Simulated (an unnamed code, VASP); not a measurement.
## Two plane-wave programs on AlB3Sb4

File INCAR:

```
PREC = Accurate
ENCUT = 520
EDIFF = 1E-6
ISMEAR = 0
SIGMA = 0.01
LREAL = False
LASPH = True
NELM = 60
ALGO = Normal
ISIF = 2
LWAVE = False
LCHARG = False
GGA = PE
NBANDS = 26
```

Contents of KPOINTS:

```
regular mesh
0
Gamma
  6 6 6
```

Contents of POSCAR:

```
AlB3Sb4
1.0
   -2.7672230922      2.7672230922      5.4925725843
    2.7672230922     -2.7672230922      5.4925725843
    2.7672230922      2.7672230922     -5.4925725843
B Sb Al
3 4 1
Direct
    0.7500000000      0.2500000000      0.5000000000
    0.5000000000      0.5000000000      0.0000000000
    0.2500000000      0.7500000000      0.5000000000
    0.1404666297      0.5933888547      0.0000000000
    0.8595333703      0.8595333703      0.4529222250
    0.5933888547      0.1404666297      0.0000000000
    0.4066111453      0.4066111453      0.5470777750
    0.0000000000      0.0000000000      0.0000000000
```

Input for the unnamed code:

```yaml
crystal:
  lattice:
    - [-2.7672230922, 2.7672230922, 5.4925725843]
    - [2.7672230922, -2.7672230922, 5.4925725843]
    - [2.7672230922, 2.7672230922, -5.4925725843]
  atoms:
    - { symbol: B, position: [0.75, 0.25, 0.5] }
    - { symbol: Sb, position: [0.1404666297, 0.5933888547, 0.0] }
    - { symbol: B, position: [0.5, 0.5, 0.0] }
    - { symbol: Sb, position: [0.8595333703, 0.8595333703, 0.452922225] }
    - { symbol: B, position: [0.25, 0.75, 0.5] }
    - { symbol: Sb, position: [0.5933888547, 0.1404666297, 0.0] }
    - { symbol: Al, position: [0.0, 0.0, 0.0] }
    - { symbol: Sb, position: [0.4066111453, 0.4066111453, 0.547077775] }
kpoints:
  mp_grid: { grid: [6, 6, 6] }
hamiltonian:
  xc: pbe
scf:
  occupations: { method: fixed }
  n_extra_bands: 6
output:
  forces: true
  stress: true
  eigenvalues: true
```

Alike in both runs: task single point; functional PBE; k mesh 6 × 6 × 6; no spin polarisation.

|  | VASP | unnamed code |
| --- | --- | --- |
| version | VASP 6.6.1 | unnamed code |
| potentials or method | VASP PAW PBE potentials, release 64 (B, Sb, Al) | plane waves, PAW |
| plane-wave cutoff (eV) | 520 | 420 |
| occupations | gaussian, width 0.01 eV | fixed |
| valence electrons in the cell | 32 | 72 |

The unnamed code gave:

```
gap on the k mesh at the Fermi level (eV) : 0.30
pressure (GPa)                            : 0.0
```

Task: Estimate VASP's values.

Result: gap on the k mesh at the Fermi level (eV): 0.29; pressure (GPa): 0.3.

VASP's potentials hold 32 valence electrons a cell and the unnamed code's 72, so a difference there can come from the potentials and not from the codes.

Neither program's run includes spin-orbit coupling.

Time and hardware:

- unnamed code: 10 s of wall time on 2 threads of an Arm Neoverse V1, started by `dft run input.yaml --threads 2 --pin off --max-ram 3686MiB --backend cpu --events-out ev --progress --plain --runs-dir out`.

Each time is that of a single run on a host shared with other jobs, which can slow it. A time includes anything else that the run computed. The unnamed code was a development build.
